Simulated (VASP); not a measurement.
**P: single point with PBEsol+D3(BJ)**

P:

```
P
1.0
    -3.39340   -1.95918    2.77752
     3.39340   -1.95918    2.77752
     0.00000    3.91836    2.77752
P
8
Direct
  0.21729 0.21729 0.21729
  0.74129 0.74129 0.24129
  0.74129 0.24129 0.74129
  0.24129 0.74129 0.74129
  0.75871 0.75871 0.75871
  0.25871 0.25871 0.75871
  0.25871 0.75871 0.25871
  0.75871 0.25871 0.25871
```

This cell differs from its parent crystal: atom 1 (P) moved -0.200 Å along Cartesian [0 0 1].

```
Program             : VASP 6.6.1
Task                : single point
Functional          : PBEsol
Dispersion          : D3(BJ)
Potentials or basis : VASP PAW PBE potentials, release 64 (P)
Cutoff              : 520 eV
k mesh              : 12 × 12 × 12
Occupations         : gaussian, width 0.15 eV
Spin                : no spin polarisation
```

```json
{
  "Pressure": "1.8 GPa",
  "Largest force": "1.323 eV/Å",
  "Band gap on the k mesh": "zero (bands 20 and 21 overlap by 1.89 eV)",
  "Dispersion energy per atom": "-0.409 eV"
}
```

Forces on the atoms (eV/Å):
```
P    0.000  0.000  1.323
P    0.000  0.049 -0.140
P    0.042 -0.024 -0.140
P   -0.042 -0.024 -0.140
P    0.000  0.000  0.038
P    0.000 -0.298 -0.313
P   -0.258  0.149 -0.313
P    0.258  0.149 -0.313
```

Stress tensor (GPa, compression positive):
```
1.81 0.00 0.00
0.00 1.81 0.00
0.00 0.00 1.91
```

Levels at points of the mesh, in eV from the Fermi level:
```tsv
k point	band 16	band 17	band 18	band 19	band 20	band 21	band 22	band 23	band 24	band 25
(0.00, 0.00, 0.00)	-5.54	-2.63	-2.63	-2.30	-1.28	-0.03	0.16	0.16	3.17	3.74
(0.50, 0.00, 0.00)	-4.56	-3.26	-3.10	-0.36	-0.17	0.82	1.18	1.27	1.58	4.62
(0.50, 0.50, 0.00)	-2.73	-1.75	-1.51	-1.33	-1.21	0.27	0.53	0.84	1.00	3.22
(0.50, 0.50, 0.50)	-2.12	-1.25	-1.25	-1.06	-1.06	-0.84	-0.78	-0.28	-0.28	0.67
```

It took 2.2 min on 1 thread of Intel(R) Xeon(R) 6975P-C (Granite Rapids) (shared host), peak memory 0.49 GiB.

Caveat: the cell differs from its parent crystal (atom 1 (P) moved -0.200 Å along Cartesian [0 0 1]); the PAW data sets were made with another functional, which shifts forces and pressure a little.
